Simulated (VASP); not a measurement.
Runs of VASP 6.6.1 on Be. The structure is that of space group Im-3m (No. 229), or close to it. The cells are those of the table. This isn't the form of Be at room conditions, which is hcp.

| task | cell | gap on the mesh (eV) | pressure (GPa) |
| --- | --- | --- | --- |
| electric field gradients | a = 2.165 Å, angles 109.5°, 1 atom | none | 0.1 |
| electric field gradients | a = 2.136 Å, angles 109.5°, 1 atom | none | 5.6 |
| single point | a = 2.180 Å, angles 109.5°, 1 atom | none | (b) |
| electric field gradients | a = 2.180 Å, angles 109.5°, 1 atom | none | (a) |
| electric field gradients | a = 2.194 Å, angles 109.5°, 1 atom | none | -4.4 |

Alike in all rows: level PBE; potentials or basis VASP PAW PBE potentials, release 64 (Be); no spin polarisation; k mesh 20 × 20 × 20; cutoff (eV) 520; smearing fermi-dirac 0.05 eV.

Task: Estimate the missing entries.

Result: (a) -2.3; (b) -2.2.

Caveats: the cell stands under pressure (at least some runs); the cell stands under tension (at least some runs).

A gap of «none» marks levels without a gap at the run's occupations.

Run times: 5 timed runs behind this needed 7 to 8.6 s of wall time each (median 8.3 s), on one MPI rank of Intel Xeon 8259CL. Of these: PBE single point, 7.3 s. Launch command: `mpirun -np 1 vasp_std > vasp.out`. The hosts were shared with other jobs, which can slow a run.
